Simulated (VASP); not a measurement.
# Li (Im-3m) in VASP: a series of runs, part 3 of 3

VASP 6.6.1. The steps go on from the part before.

## Step 4: Single point, PBEsol

This run uses another cell than the first one, of 20.24 Å³/atom.

File INCAR:

```
ALGO = Normal
EDIFF = 1E-6
ENCUT = 750
GGA = PS
GGA_COMPAT = False
ISIF = 2
ISMEAR = -1
LASPH = True
LCHARG = False
LREAL = False
LWAVE = False
NBANDS = 8
NELM = 120
PREC = Accurate
SIGMA = 0.05
```

File KPOINTS:

```
k-points
0
Gamma
  10 10 10
```

File POSCAR:

```
Li
1.0
    2.9736905906     -0.0000000165     -0.0000000285
   -0.9912301813      2.8036223812     -0.0000000285
   -0.9912301813     -1.4018111494      2.4280082285
Li
1
Direct
    0.0000000000      0.0000000000      0.0000000000
```

Potentials or basis: VASP PAW PBE potentials, release 64 (Li_sv).

On the command line:

```console
cat potpaw_PBE.64/Li_sv/POTCAR > POTCAR
mpirun -np 1 vasp_std > vasp.out
```

OUTCAR:

```text
EDIFF = 1E-6
   ENCUT = 750
   GGA = PS
   ISIF = 2
   ISMEAR = -1
   LASPH = True
   LREAL = False
   NELM = 120
   PREC = Accurate

 ion  position               nearest neighbor table
   1  0.000  0.000  0.000-

  LATTYP: Found a body centered cubic cell.
 ALAT       =     3.4337221259

  Lattice vectors:

 A1 = (   2.9736905906,  -0.0000000165,  -0.0000000285)
 A2 = (  -0.9912301813,   2.8036223812,  -0.0000000285)
 A3 = (  -0.9912301813,  -1.4018111494,   2.4280082285)

Analysis of symmetry for initial positions (statically):
=====================================================================
 Subroutine PRICEL returns:
 Original cell was already a primitive cell.

 Routine SETGRP: Setting up the symmetry group for a
 body centered cubic supercell.

 Subroutine GETGRP returns: Found 48 space group operations
 (whereof 48 operations were pure point group operations)
 out of a pool of 48 trial point group operations.

The static configuration has the point symmetry O_h .

Analysis of symmetry for dynamics (positions and initial velocities):
=====================================================================
[... 159 lines left out ...]
 fundamental gap:      0.1096956355
 Fermi energy:         0.6573311502

 k-point     1 :       0.0000    0.0000    0.0000
  band No.  band energies     occupation
      1     -45.2710      2.00000
      2      -2.9389      2.00000
      3      15.2755      0.00000
      4      15.2755      0.00000
      5      15.2755      0.00000
      6      20.0032      0.00000
      7      20.0032      0.00000
      8      20.0032      0.00000
[... 243 lines left out ...]
 k-point    24 :      -0.3000    0.3000    0.1000
  band No.  band energies     occupation
      1     -45.2559      2.00000
      2      -1.0371      2.00000
      3       7.9265      0.00000
      4      10.8367      0.00000
      5      13.2119      0.00000
      6      15.9050      0.00000
      7      16.8718      0.00000
      8      20.5802      0.00000

 [... further k-points ...]

------------------------ aborting loop because EDIFF is reached ----------------------------------------

  FORCE on cell =-STRESS in cart. coord.  units (eV):
  Direction    XX          YY          ZZ          XY          YZ          ZX
  --------------------------------------------------------------------------------------
  -------------------------------------------------------------------------------------
  Total       -0.0088411     -0.0088411     -0.0088411     -0.0000000     -0.0000000     -0.0000000
  in kB       -0.6997605     -0.6997605     -0.6997605     -0.0000000     -0.0000000     -0.0000000
  external PRESSURE =      -0.6997605 kB  Pullay stress =       0.0000000 kB

 VOLUME and BASIS-vectors are now :
 -----------------------------------------------------------------------------
  energy-cutoff  :      750.00
  volume of cell :       20.24
      direct lattice vectors                 reciprocal lattice vectors
     2.973690591 -0.000000016 -0.000000029     0.336282467  0.118893806  0.205930107
    -0.991230181  2.803622381 -0.000000029     0.000000004  0.356681419  0.205930107
    -0.991230181 -1.401811149  2.428008228     0.000000004  0.000000006  0.411860224

 POSITION                                       TOTAL-FORCE (eV/Angst)
 -----------------------------------------------------------------------------------
      0.00000      0.00000      0.00000         0.000000     -0.000000      0.000000
 -----------------------------------------------------------------------------------
    total drift:                               -0.000000      0.000000     -0.000000

  FREE ENERGIE OF THE ION-ELECTRON SYSTEM (eV)
  ---------------------------------------------------
  free  energy   TOTEN  =        -1.9620089895 eV

  energy  without entropy=       -1.9556476606  energy(sigma->0) =       -1.95882833
```

Wall time 7.1 s (1 thread of Intel Xeon 8481C, shared host); peak memory 0.15 GiB.

What came out:

* Free energy: -1.9620 eV
* Pressure: -0.1 GPa
* Band gap on the k mesh: zero (an odd number of electrons rules out a gap without spin polarisation)

Levels at points of the mesh, in eV from the Fermi level:
| k point | band 1 | band 2 | band 3 | band 4 |
| --- | --- | --- | --- | --- |
| (0.00, 0.00, 0.00) | -45.93 | -3.60 | 14.62 | 14.62 |
| (0.50, 0.00, 0.00) | -45.91 | 0.22 | 3.23 | 10.36 |
| (0.50, 0.50, 0.50) | -45.89 | 5.50 | 5.50 | 5.50 |

Caveat: the PAW data sets were made with another functional, which shifts forces and pressure a little.

## Step 5: Relaxation of cell and atoms, PBEsol

File INCAR:

```
SYSTEM = Li
ALGO     = Normal         ! electronic algorithm
EDIFF    = 1E-7           ! SCF threshold, eV
EDIFFG   = -0.01          ! ionic threshold
ENCUT    = 750            ! plane-wave cutoff, eV
GGA      = PS             ! functional
GGA_COMPAT= .FALSE.      
IBRION   = 2              ! ionic algorithm
ISIF     = 3              ! what is computed and relaxed
ISMEAR   = -1             ! smearing method
LASPH    = .TRUE.         ! aspherical terms in the spheres
LCHARG   = .FALSE.        ! write CHGCAR
LREAL    = .FALSE.        ! projectors in reciprocal space
LWAVE    = .FALSE.        ! write WAVECAR
NELM     = 120            ! most SCF steps
NELMIN   = 4            
NSW      = 80             ! ionic steps
PREC     = Accurate       ! precision mode
SIGMA    = 0.05           ! smearing width, eV
```

File KPOINTS:

```
k-points
0
G
  10 10 10
  0 0 0
```

File POSCAR:

```
Li
1.0
    3.0391430000      0.0000000000      0.0000000000
   -1.0130476349      2.8653315103      0.0000000000
   -1.0130476349     -1.4326656878      2.4814499170
Li
1
Direct
    0.0000000000      0.0000000000      0.0000000000
```

On the command line:

```console
cat potpaw_PBE.64/Li_sv/POTCAR > POTCAR
mpirun -np 1 vasp_std > vasp.out
```

Wall time 14 s (1 thread of Intel Xeon (Emerald Rapids), shared host); peak memory 0.14 GiB.

Results (log left out):

* Free energy: -1.9628 eV
* Relaxed volume: 20.16 Å³/atom
* Relaxed cell: a = 2.970 Å, b = 2.970 Å, c = 2.970 Å, α = 109.47°, β = 109.47°, γ = 109.47°
* Space group after relaxing (to 0.1 Å): Im-3m (No. 229)
* Energy gained by relaxing: 4.1 meV/atom
* Ionic steps: 3
* Pressure after relaxing: 0.0 GPa
* Band gap on the k mesh: zero (an odd number of electrons rules out a gap without spin polarisation)

Step by step:
| step | energy change (eV) | largest force (eV/Å) | pressure (GPa) | volume (Å³) |
| --- | --- | --- | --- | --- |
| 1 | 0.0000 | 0.0000 | -0.88 | 21.61 |
| 2 | -0.0018 | 0.0000 | -0.67 | 21.24 |
| 3 | -0.0041 | 0.0000 | 0.01 | 20.16 |

Final structure:
```
Li
1.0
     2.96978    0.00000    0.00000
    -0.98993    2.79993    0.00000
    -0.98993   -1.39997    2.42481
Li
1
Direct
  0.00000 0.00000 0.00000
```

Levels at points of the mesh, in eV from the Fermi level:
```
           k point  band 1  band 2  band 3  band 4  band 5
(0.00, 0.00, 0.00)  -45.92   -3.60   14.66   14.66   14.66
(0.50, 0.00, 0.00)  -45.90    0.22    3.24   10.39   11.86
(0.50, 0.50, 0.50)  -45.89    5.52    5.52    5.52    7.76
```

Caveat: the PAW data sets were made with another functional, which shifts forces and pressure a little.

## Step 6: Summary

| task | cell | gap on the mesh (eV) | pressure (GPa) |
| --- | --- | --- | --- |
| relaxation of cell and atoms | relaxed to 30 GPa from a = 3.039 Å, angles 109.5°, 1 atom | none | 30.1 |
| relaxation of cell and atoms | relaxed to 45 GPa from a = 3.039 Å, angles 109.5°, 1 atom | none | 45.0 |
| single point | a = 2.974 Å, angles 109.5°, 1 atom | none | -0.1 |
| relaxation of cell and atoms | relaxed from a = 3.039 Å, angles 109.5°, 1 atom | none | 0.0 |

Alike in all rows: level PBEsol; potentials or basis VASP PAW PBE potentials, release 64 (Li_sv); no spin polarisation; k mesh 10 × 10 × 10; cutoff (eV) 750; smearing fermi-dirac 0.05 eV.

Caveats: the PAW data sets were made with another functional, which shifts forces and pressure a little; the cell is relaxed towards a set pressure, so the run minimises the enthalpy, not the energy (at least some runs); the volume moved by over 15 % at a fixed basis, so the end points are rough (at least some runs).

Total energies depend on the potentials used, so only differences within one code and one set of settings carry meaning.

The gap in the log of VASP goes by the Fermi energy; the results here count the filled bands.